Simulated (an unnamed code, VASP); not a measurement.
**One calculation of Cu3I, two programs**

Contents of INCAR:

```
SYSTEM = Cu3I
ALGO = Normal
EDIFF = 1E-6
EDIFFG = -0.01
ENCUT = 600
GGA = PE
IBRION = 2
ISIF = 3
ISMEAR = 0
LASPH = .True.
LCHARG = .False.
LREAL = .False.
LWAVE = .False.
NELM = 100
NSW = 100
PREC = Accurate
SIGMA = 0.01
```

File KPOINTS:

```
k-points
0
Gamma
  10 10 10
  0 0 0
```

POSCAR

```
Cu3I
1.0
    4.0643331300      0.0000000000      0.0000000000
    0.0000000000      4.0643331300      0.0000000000
    0.0000000000      0.0000000000      4.0643331300
Cu I
3 1
Direct
    0.0000000000      0.5000000000      0.5000000000
    0.5000000000      0.0000000000      0.5000000000
    0.5000000000      0.5000000000      0.0000000000
    0.0000000000      0.0000000000      0.0000000000
```

Input for the unnamed code:

```yaml
crystal:
  lattice:
    - [4.06433313, 0.0, 0.0]
    - [0.0, 4.06433313, 0.0]
    - [0.0, 0.0, 4.06433313]
  atoms:
    - { symbol: Cu, position: [0.0, 0.5, 0.5] }
    - { symbol: Cu, position: [0.5, 0.0, 0.5] }
    - { symbol: Cu, position: [0.5, 0.5, 0.0] }
    - { symbol: I, position: [0.0, 0.0, 0.0] }
basis:
  ecutwfc: 420
kpoints:
  mp_grid: { grid: [10, 10, 10] }
hamiltonian:
  xc: pbe
scf:
  occupations: { method: gaussian, width: 0.01 }
output:
  forces: true
  stress: true
  eigenvalues: true
relax:
  adjacent_minimum: "off"
  f_tol: 0.01
  max_steps: 80
  cell: { stress_tol: 0.05 }
```

Alike in both runs: task relaxation of cell and atoms; functional PBE; k mesh 10 × 10 × 10; occupations gaussian, width 0.01 eV; no spin polarisation.

```csv
,VASP,unnamed code
version,VASP 6.6.1,unnamed code
potentials or method,"VASP PAW PBE potentials, release 64 (Cu, I)","scalar-relativistic, plane waves, PAW"
plane-wave cutoff (eV),600,420
valence electrons in the cell,40,74
```

|  | VASP | unnamed code | unnamed code less VASP |
| --- | --- | --- | --- |
| gap on the k mesh at the Fermi level, each at its own relaxed structure (eV) | none | none | - |
| relaxed volume (Å³/atom) | 16.67 | 16.64 | -0.028 |
| relaxed length of the cell vector where the two differ most in proportion (Å) | 4.055 | 4.052 | -0.0023 |

A gap of «none» marks a metal or a gap that the smearing closes. VASP's potentials hold 40 valence electrons a cell and the unnamed code's 74, so a difference there can come from the potentials and not from the codes.

Neither program's run includes spin-orbit coupling.

Run times:

|  | unnamed code | VASP |
| --- | --- | --- |
| wall time | 20 s | not given |
| run on | 1 thread | 1 core |
| processor | Intel Xeon 6975P-C (Granite Rapids) | Intel Xeon Platinum 8259CL (Skylake/Cascade Lake) |
| launch command | `dft run input.yaml --threads 1 --pin off --max-ram 2560MiB --backend cpu --events-out ev --progress --plain --runs-dir out` | `mpirun -np 1 vasp_std > vasp.out` |

Each time is that of a single run on a host shared with other jobs, which can slow it. The unnamed code's time covers its whole relaxation, of 4 steps. The unnamed code was a development build. These times show the scale of the cost.
